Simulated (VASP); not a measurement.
# MnO2 (Pmmn) in VASP: settings compared, part 2 of 2

VASP 6.6.1. Earlier steps stand in the parts before.

## Step 4: Single point, PBEsol, collinear spin, ferromagnetic start

The input, INCAR:

```
PREC     = Accurate       # precision mode
ENCUT    = 520            # plane-wave cutoff, eV
EDIFF    = 1E-6           # SCF threshold, eV
ISMEAR   = -1             # smearing method
SIGMA    = 0.05           # smearing width, eV
LREAL    = False          # projectors in reciprocal space
LASPH    = True           # aspherical terms in the spheres
NELM     = 150            # most SCF steps
ALGO     = Normal         # electronic algorithm
ISIF     = 2              # what is computed and relaxed
LWAVE    = False          # write WAVECAR
LCHARG   = False          # write CHGCAR
ISPIN    = 2              # spin polarisation
MAGMOM   = 8 8 0 0 0 0    # initial moments
LORBIT   = 11             # projections on sites
NUPDOWN  = 16.0           # fixed moment
LMAXMIX  = 4              # l up to which the mixer works
GGA      = PS             # functional
NBANDS   = 38             # bands
```

The input, KPOINTS:

```
regular mesh
0
Gamma
  8 6 4
```

The input, POSCAR:

```
MnO2
1.0
    2.9041580000      0.0000000000      0.0000000000
    0.0000000000      3.8448100000      0.0000000000
    0.0000000000      0.0000000000      6.1642640000
Mn O
2 4
Direct
    0.5000000000      0.5000000000      0.3433015000
    0.0000000000      0.0000000000      0.6566985000
    0.5000000000      0.0000000000      0.8375675000
    0.0000000000      0.5000000000      0.1624325000
    0.5000000000      0.0000000000      0.4217995000
    0.0000000000      0.5000000000      0.5782005000
```

Potentials or basis: VASP PAW PBE potentials, release 64 (Mn_pv, O).

Command:

```sh
cat potpaw_PBE.64/Mn_pv/POTCAR potpaw_PBE.64/O/POTCAR > POTCAR
mpirun -np 1 vasp_std > vasp.out
```

OUTCAR:

```text
PREC = Accurate
   ENCUT = 520
   EDIFF = 1E-6
   ISMEAR = -1
   LREAL = False
   LASPH = True
   NELM = 150
   ISIF = 2
   ISPIN = 2
   LORBIT = 11
   NUPDOWN = 16.0
   GGA = PS

 ion  position               nearest neighbor table
   1  0.500  0.500  0.343-   4 1.83   4 1.83   5 1.98   5 1.98   6 2.05   6 2.05   2 3.09   2 3.09
                             2 3.09   2 3.09
   2  0.000  0.000  0.657-   3 1.83   3 1.83   6 1.98   6 1.98   5 2.05   5 2.05   1 3.09   1 3.09
                             1 3.09   1 3.09
   3  0.500  0.000  0.838-   2 1.83   2 1.83
   4  0.000  0.500  0.162-   1 1.83   1 1.83
   5  0.500  0.000  0.422-   1 1.98   1 1.98   2 2.05   2 2.05
   6  0.000  0.500  0.578-   2 1.98   2 1.98   1 2.05   1 2.05

[... 2168 lines left out ...]
      1.45208      1.92240      2.11620         0.000000      0.000000      1.192820
      0.00000      0.00000      4.04806         0.000000      0.000000     -1.192820
      1.45208      0.00000      5.16299         0.000000      0.000000      5.784590
      0.00000      1.92240      1.00128         0.000000      0.000000     -5.784590
      1.45208      0.00000      2.60008         0.000000      0.000000     -0.635778
      0.00000      1.92240      3.56418         0.000000      0.000000      0.635778
 -----------------------------------------------------------------------------------
    total drift:                                0.000000      0.000000      0.000000

  FREE ENERGIE OF THE ION-ELECTRON SYSTEM (eV)
  ---------------------------------------------------
  free  energy   TOTEN  =       -24.2477335341 eV

  energy  without entropy=      -24.2214852216  energy(sigma->0) =      -24.23460938

 total charge

# of ion       s       p       d       tot
------------------------------------------
    1        0.321   6.348   5.244  11.912
    2        0.321   6.348   5.244  11.912
    3        1.637   3.120   0.000   4.756
    4        1.637   3.120   0.000   4.756
    5        1.620   3.264   0.000   4.883
    6        1.620   3.264   0.000   4.883
--------------------------------------------------
tot          7.153  25.463  10.487  43.104

 magnetization (x)

# of ion       s       p       d       tot
------------------------------------------
    1        0.045   0.086   4.358   4.489
    2        0.045   0.086   4.358   4.489
    3        0.055   1.327   0.000   1.382
    4        0.055   1.327   0.000   1.382
    5        0.058   1.009   0.000   1.067
    6        0.058   1.009   0.000   1.067
--------------------------------------------------
tot          0.315   4.844   8.716  13.875
```

It took 3.5 min on 1 thread of Intel Xeon Platinum 8375C at 2.90GHz (Ice Lake), shared host; peak memory 0.35 GiB.

Results:

```
Free energy                                           : -24.2477 eV
Pressure                                              : 74.5 GPa
Largest force                                         : 5.785 eV/Å
Net moment                                            : 16.00 μB per cell
Site moments                                          : Mn +4.49; O +1.38, +1.07 μB
Valence electrons inside the program's atomic spheres : Mn 11.91; O 4.76, 4.88
```

Forces in eV/Å, atoms in the order of the input:
```
Mn   0.000  0.000  1.193
Mn   0.000  0.000 -1.193
O    0.000  0.000  5.785
O    0.000  0.000 -5.785
O    0.000  0.000 -0.636
O    0.000  0.000  0.636
```

Caveat: the PAW data sets were made with another functional, which shifts forces and pressure a little; the total moment is fixed, so each spin has its own Fermi level; only a ferromagnetic start was run, and an antiferromagnetic order may lie lower in energy.

## Step 5: Single point, LDA, collinear spin, ferromagnetic start

The input, INCAR:

```
SYSTEM = MnO2
PREC = Accurate ; ENCUT = 520
EDIFF = 1E-7 ; ISMEAR = -1
SIGMA = 0.005 ; LREAL = .FALSE.
LASPH = .TRUE. ; NELM = 150
ALGO = Normal ; ISIF = 2
LWAVE = .FALSE. ; LCHARG = .FALSE.
ISPIN = 2 ; MAGMOM = 4 4 0 0 0 0
LORBIT = 11 ; LMAXMIX = 4
GGA = CA ; NBANDS = 38
```

The input, KPOINTS:

```
Automatic mesh
0
G
  8 6 4
  0 0 0
```

POSCAR is that of step 4.

Potentials or basis: VASP PAW LDA potentials, release 64 (Mn_pv, O).

Command:

```sh
cat potpaw_LDA.64/Mn_pv/POTCAR potpaw_LDA.64/O/POTCAR > POTCAR
mpirun -np 1 vasp_std > vasp.out
```

OUTCAR:

```text
SYSTEM = MnO2
   PREC = Accurate
   ENCUT = 520
   EDIFF = 1E-7
   ISMEAR = -1
   LREAL = .FALSE.
   LASPH = .TRUE.
   NELM = 150
   ISIF = 2
   ISPIN = 2
   LORBIT = 11
   GGA = CA

 ion  position               nearest neighbor table
   1  0.500  0.500  0.343-   4 1.83   4 1.83   5 1.98   5 1.98   6 2.05   6 2.05   2 3.09   2 3.09
                             2 3.09   2 3.09
   2  0.000  0.000  0.657-   3 1.83   3 1.83   6 1.98   6 1.98   5 2.05   5 2.05   1 3.09   1 3.09
                             1 3.09   1 3.09
   3  0.500  0.000  0.838-   2 1.83   2 1.83
   4  0.000  0.500  0.162-   1 1.83   1 1.83
   5  0.500  0.000  0.422-   1 1.98   1 1.98   2 2.05   2 2.05
   6  0.000  0.500  0.578-   2 1.98   2 1.98   1 2.05   1 2.05

  LATTYP: Found a simple orthorhombic cell.
 ALAT       =     2.9041580000
 B/A-ratio  =     1.3238983554
 C/A-ratio  =     2.1225649569

  Lattice vectors:

 A1 = (   2.9041580000,   0.0000000000,   0.0000000000)
 A2 = (   0.0000000000,   3.8448100000,   0.0000000000)
 A3 = (   0.0000000000,   0.0000000000,   6.1642640000)

Analysis of symmetry for initial positions (statically):
=====================================================================
 Subroutine PRICEL returns:
 Original cell was already a primitive cell.

 Routine SETGRP: Setting up the symmetry group for a
 simple orthorhombic supercell.

 Subroutine GETGRP returns: Found  8 space group operations
 (whereof  4 operations were pure point group operations)
 out of a pool of  8 trial point group operations.

The static configuration has the point symmetry C_2v.
 The point group associated with its full space group is D_2h.

Analysis of symmetry for dynamics (positions and initial velocities):
=====================================================================
 Subroutine PRICEL returns:
 Original cell was already a primitive cell.

 Routine SETGRP: Setting up the symmetry group for a
 simple orthorhombic supercell.

 Subroutine GETGRP returns: Found  8 space group operations
 (whereof  4 operations were pure point group operations)
 out of a pool of  8 trial point group operations.

The dynamic configuration has the point symmetry C_2v.
 The point group associated with its full space group is D_2h.

Analysis of structural, dynamic, and magnetic symmetry:
=====================================================================
 Subroutine PRICEL returns:
 Original cell was already a primitive cell.

 Routine SETGRP: Setting up the symmetry group for a
 simple orthorhombic supercell.

 Subroutine GETGRP returns: Found  8 space group operations
 (whereof  4 operations were pure point group operations)
 out of a pool of  8 trial point group operations.

The overall configuration has the point symmetry C_2v.
 The point group associated with its full space group is D_2h.

 Subroutine INISYM returns: Found  8 space group operations
 (whereof  4 operations are pure point group operations),
 and found     1 'primitive' translations

----------------------------------------------------------------------------------------

                                     Primitive cell

  volume of cell :      68.8298

  direct lattice vectors                    reciprocal lattice vectors
     2.904158000  0.000000000  0.000000000     0.344333883  0.000000000  0.000000000
     0.000000000  3.844810000  0.000000000     0.000000000  0.260090876  0.000000000
     0.000000000  0.000000000  6.164264000     0.000000000  0.000000000  0.162225369
[... 101 lines left out ...]
   TEBEG  =    0.0;   TEEND  =   0.0 temperature during run
   PSTRESS=    0.0 pullay stress
   NELECT =      50.0000    total number of electrons
   NUPDOWN=      -1.0000    fix difference up-down
   EMIN   =  10.00;   EMAX   =-10.00  energy-range for DOS
   EFERMI =   0.00;   METHOD = LEGACY
   ISMEAR =    -1;   SIGMA  =   0.01  broadening in eV -4-tet -1-fermi 0-gaus
   EFERMI_NEDOS =   21; number of points for ismear=-14 and -15
   IALGO  =     38    algorithm
   IMIX   =      4    mixing-type and parameters
     AMIX     =   0.40;   BMIX     =  1.00
     AMIX_MAG =   1.60;   BMIX_MAG =  1.00
  volume/ion in A,a.u.               =      11.47        77.41
  Fermi-wavevector in a.u.,A,eV,Ry     =   1.471655  2.781025 29.467074  2.165769
  Thomas-Fermi vector in A             =   2.586765
   LORBIT       =     11    0 simple, 1 ext, 2 COOP (PROOUT), +10 PAW based schemes
   GGA     = CA    functional components
   LHFCALC =     F    Hartree Fock is set to
   AEXX    =    0.0000 exact exchange contribution
   IVDW    =     0    specifies the selected vdW correction
   LEPSILON=     F    determine dielectric tensor
   LRPA    =     F    only Hartree local field effects (RPA)
 spin polarized calculation
  energy-cutoff  :      520.00
  volume of cell :       68.83
 maximum number of plane-waves:      1888
 NGX is ok and might be reduce to    24
   NGX = 11   NGY = 15   NGZ = 23

 number of electron      49.9999974 magnetization       6.0001190

 Free energy of the ion-electron system (eV)
  ---------------------------------------------------
  ext. energy  EPLUGINS =         0.00000000
  ---------------------------------------------------
  free energy    TOTEN  =       -51.37258040 eV

  energy without entropy =      -51.37250517  energy(sigma->0) =      -51.37254279

 E-fermi :   2.8722     XC(G=0): -11.1851

 val. band max:        2.8290452109   @ k =   0.2500   0.0000   0.0000
 cond. band min:       2.8723299907   @ k =   0.2500   0.0000   0.2500
 fundamental gap:      0.0432847799
 Fermi energy:         2.8722316634

 spin component 1

 k-point     1 :       0.0000    0.0000    0.0000
  band No.  band energies     occupation
      1     -47.2325      1.00000
      2     -47.2192      1.00000
      3     -47.2117      1.00000
      4     -47.2036      1.00000
      5     -47.1985      1.00000
      6     -47.1867      1.00000
[... 949 lines left out ...]
     36      15.3307      0.00000
     37      16.0821      0.00000

 [... further k-points ...]

 spin component 2

 k-point     1 :       0.0000    0.0000    0.0000
  band No.  band energies     occupation
      1     -44.5666      1.00000
      2     -44.5512      1.00000
      3     -44.4145      1.00000
      4     -44.3755      1.00000
      5     -44.3728      1.00000
      6     -44.3386      1.00000
[... 949 lines left out ...]
     36      15.7339      0.00000
     37      16.4916      0.00000

 [... further k-points ...]

 [bands above 37 left out]

------------------------ aborting loop because EDIFF is reached ----------------------------------------

  FORCE on cell =-STRESS in cart. coord.  units (eV):
  Direction    XX          YY          ZZ          XY          YZ          ZX
  --------------------------------------------------------------------------------------
  -------------------------------------------------------------------------------------
  Total      -10.4470362     -7.0225899     -6.6733877      0.0000000      0.0000000      0.0000000
  in kB     -243.1797048   -163.4675437   -155.3390276      0.0000000      0.0000000      0.0000000
  external PRESSURE =    -187.3287587 kB  Pullay stress =       0.0000000 kB

 VOLUME and BASIS-vectors are now :
 -----------------------------------------------------------------------------
  energy-cutoff  :      520.00
  volume of cell :       68.83
      direct lattice vectors                 reciprocal lattice vectors
     2.904158000  0.000000000  0.000000000     0.344333883  0.000000000  0.000000000
     0.000000000  3.844810000  0.000000000     0.000000000  0.260090876  0.000000000
     0.000000000  0.000000000  6.164264000     0.000000000  0.000000000  0.162225369

 POSITION                                       TOTAL-FORCE (eV/Angst)
 -----------------------------------------------------------------------------------
      1.45208      1.92240      2.11620         0.000000      0.000000     -0.323710
      0.00000      0.00000      4.04806         0.000000      0.000000      0.323710
      1.45208      0.00000      5.16299         0.000000      0.000000     -1.428150
      0.00000      1.92240      1.00128         0.000000      0.000000      1.428150
      1.45208      0.00000      2.60008         0.000000      0.000000      0.379730
      0.00000      1.92240      3.56418         0.000000      0.000000     -0.379730
 -----------------------------------------------------------------------------------
    total drift:                                0.000000      0.000000      0.000000

  FREE ENERGIE OF THE ION-ELECTRON SYSTEM (eV)
  ---------------------------------------------------
  free  energy   TOTEN  =       -51.3725803991 eV

  energy  without entropy=      -51.3725051734  energy(sigma->0) =      -51.37254279

 total charge

# of ion       s       p       d       tot
------------------------------------------
    1        0.331   6.393   4.924  11.648
    2        0.331   6.393   4.924  11.648
    3        1.579   3.310   0.000   4.889
    4        1.579   3.310   0.000   4.889
    5        1.557   3.403   0.000   4.960
    6        1.557   3.403   0.000   4.960
--------------------------------------------------
tot          6.933  26.212   9.848  42.993

 magnetization (x)

# of ion       s       p       d       tot
------------------------------------------
    1        0.021   0.022   2.677   2.720
    2        0.021   0.022   2.677   2.720
    3        0.004   0.141   0.000   0.145
    4        0.004   0.141   0.000   0.145
    5        0.008   0.000   0.000   0.008
    6        0.008   0.000   0.000   0.008
--------------------------------------------------
tot          0.066   0.327   5.354   5.747
```

Run time: 3.2 min. Hardware: 1 thread of Intel Xeon 6975P-C (Granite Rapids), shared host; peak memory 0.3 GiB.

Results:

| Property | Result |
| --- | --- |
| Free energy | -51.3726 eV |
| Pressure | -18.7 GPa |
| Largest force | 1.428 eV/Å |
| Band gap on the k mesh | zero (filled and empty bands overlap) |
| Net moment | 6.00 μB per cell |
| Site moments | Mn +2.72; O +0.14, +0.01 μB |
| Valence electrons inside the program's atomic spheres | Mn 11.65; O 4.89, 4.96 |

Forces on the atoms (eV/Å):
```
Mn   0.000  0.000 -0.324
Mn   0.000  0.000  0.324
O    0.000  0.000 -1.428
O    0.000  0.000  1.428
O    0.000  0.000  0.380
O    0.000  0.000 -0.380
```

Caveat: semilocal functionals often make such compounds metallic where correlation or magnetic order opens a gap, which also shifts bond lengths; only a ferromagnetic start was run, and an antiferromagnetic order may lie lower in energy; forces of over 1 eV/Å act on the atoms, so gaps and moduli don't describe the material at rest.

## Step 6: Single point, PBEsol

The input, INCAR:

```
SYSTEM = MnO2
  PREC = Accurate
  ENCUT = 520
  EDIFF = 1E-6
  ISMEAR = -1
  SIGMA = 0.05
  LREAL = .FALSE.
  LASPH = .TRUE.
  NELM = 100
  ALGO = Normal
  ISIF = 2
  LWAVE = .FALSE.
  LCHARG = .FALSE.
  GGA = PS
  NBANDS = 34
```

The input, KPOINTS:

```
regular mesh
0
G
  9 7 5
  0 0 0
```

POSCAR is that of step 5.

Potentials or basis: VASP PAW PBE potentials, release 64 (Mn_pv, O).

Command:

```sh
cat potpaw_PBE.64/Mn_pv/POTCAR potpaw_PBE.64/O/POTCAR > POTCAR
mpirun -np 1 vasp_std > vasp.out
```

Wall time 99 s (1 thread of Intel Xeon Platinum 8259CL at 2.50GHz (Skylake/Cascade Lake), shared host); peak memory 0.25 GiB.

It converged, with:

```yaml
Free_energy: -47.7920 eV
Pressure: -22.0 GPa
Largest_force: 3.144 eV/Å
Band_gap_on_the_k_mesh: zero (band 25 reaches 3.32 eV, above the bottom of band 26 at 2.97 eV)
```

Forces on the atoms (eV/Å):
```
Mn   0.000  0.000 -2.215
Mn   0.000  0.000  2.215
O    0.000  0.000 -3.144
O    0.000  0.000  3.144
O    0.000  0.000  0.459
O    0.000  0.000 -0.459
```

Stress tensor (GPa, compression positive):
```
-27.40   0.00   0.00
  0.00 -16.90   0.00
  0.00   0.00 -21.62
```

Levels at points of the mesh, in eV from the Fermi level:
| k point | band 22 | band 23 | band 24 | band 25 | band 26 | band 27 | band 28 | band 29 |
| --- | --- | --- | --- | --- | --- | --- | --- | --- |
| (0.00, 0.00, 0.00) | -1.89 | -0.92 | -0.50 | -0.11 | 0.07 | 0.75 | 1.16 | 1.24 |

Caveat: the PAW data sets were made with another functional, which shifts forces and pressure a little; the run has no spin polarisation; semilocal functionals often make such compounds metallic where correlation or magnetic order opens a gap, which also shifts bond lengths.

## Step 7: The runs side by side

```csv
level,potentials or basis,spin,fixed moment (μB),k mesh,smearing,gap on the mesh (eV),pressure (GPa),moment (μB),largest force (eV/Å)
PBE,"VASP PAW PBE potentials, release 64 (Mn_pv, O)","collinear, ferrimagnetic start",-,9 × 7 × 5,fermi-dirac 0.05 eV,0.18,-6.9,0.00,0.68
PBE,"VASP PAW PBE potentials, release 64 (Mn_pv, O)","collinear, ferromagnetic start",8.0,8 × 6 × 4,fermi-dirac 0.05 eV,-,6.7,8.00,0.87
PBEsol,"VASP PAW PBE potentials, release 64 (Mn_pv, O)","collinear, ferromagnetic start",16.0,8 × 6 × 4,fermi-dirac 0.05 eV,-,74.5,16.00,5.78
LDA,"VASP PAW LDA potentials, release 64 (Mn_pv, O)","collinear, ferromagnetic start",-,8 × 6 × 4,fermi-dirac 0.005 eV,none,-18.7,6.00,1.43
PBEsol,"VASP PAW PBE potentials, release 64 (Mn_pv, O)",off,-,9 × 7 × 5,fermi-dirac 0.05 eV,none,-22.0,-,3.14
```

Alike in all rows: task single point; cell as given; cutoff (eV) 520.

Caveats: the total moment is fixed, so each spin has its own Fermi level (some runs); the PAW data sets were made with another functional, which shifts forces and pressure a little (some runs); semilocal functionals often make such compounds metallic where correlation or magnetic order opens a gap, which also shifts bond lengths (some runs); forces of over 1 eV/Å act on the atoms, so gaps and moduli don't describe the material at rest (some runs).

Absolute energies hang on the potentials; compare differences alone.
